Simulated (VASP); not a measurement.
A run of VASP 6.6.1:

Contents of INCAR:

```
SYSTEM = Ca4WF8
PREC = Accurate
ENCUT = 520
EDIFF = 1E-6
ISMEAR = 0
SIGMA = 0.02
LREAL = .FALSE.
LASPH = .TRUE.
NELM = 120
ALGO = Normal
ISIF = 2
LWAVE = .FALSE.
LCHARG = .FALSE.
GGA = PE
NBANDS = 67
GGA_COMPAT = .FALSE.
NELMDL = -8
```

The input KPOINTS:

```
Automatic mesh
0
G
  1 1 1
  0 0 0
```

Contents of POSCAR:

```
Ca4WF8
1.0
    5.4066000000      0.0000000000      0.0000000000
    0.0000000000      5.4066000000      0.0000000000
    0.0000000000      0.0000000000     16.0549500000
Ca F W
4 8 1
Direct
    0.0000000000      0.0000000000      0.0622860862
   -0.0054024711      0.5075444827      0.2082925827
    0.4844312507      0.0153423593      0.3553623649
    0.5000000000      0.5000000000      0.0622860862
    0.2713551955      0.7176168017      0.4186321975
    0.2581959087      0.2150327378      0.4627404009
    0.2572742574      0.2445560981      0.1495054796
    0.2312501387      0.7325509562      0.1239065833
    0.7395475900      0.7611441571      0.1411751516
    0.7696151001      0.2706717715      0.1240152103
    0.7467400954      0.2658140051      0.4206478376
    0.8165114860      0.7046485777      0.3337845337
    0.0469274590      0.4451640587      0.4001940212
```

Potentials or basis: VASP PAW PBE potentials, release 64 (Ca_sv, F, W_sv).

The run is started by

```console
$ cat potpaw_PBE.64/Ca_sv/POTCAR potpaw_PBE.64/F/POTCAR potpaw_PBE.64/W_sv/POTCAR > POTCAR
$ mpirun -np 1 vasp_gam > vasp.out
```

Hardware: 1 thread of AMD EPYC 7R13 (shared host).

Q: Estimate the wall time of this run.

A: Wall time 3.4 min on 1 thread of AMD EPYC 7R13, with other jobs on the host, peak memory 0.41 GiB. Counts: scf iterations 43, k points 1.
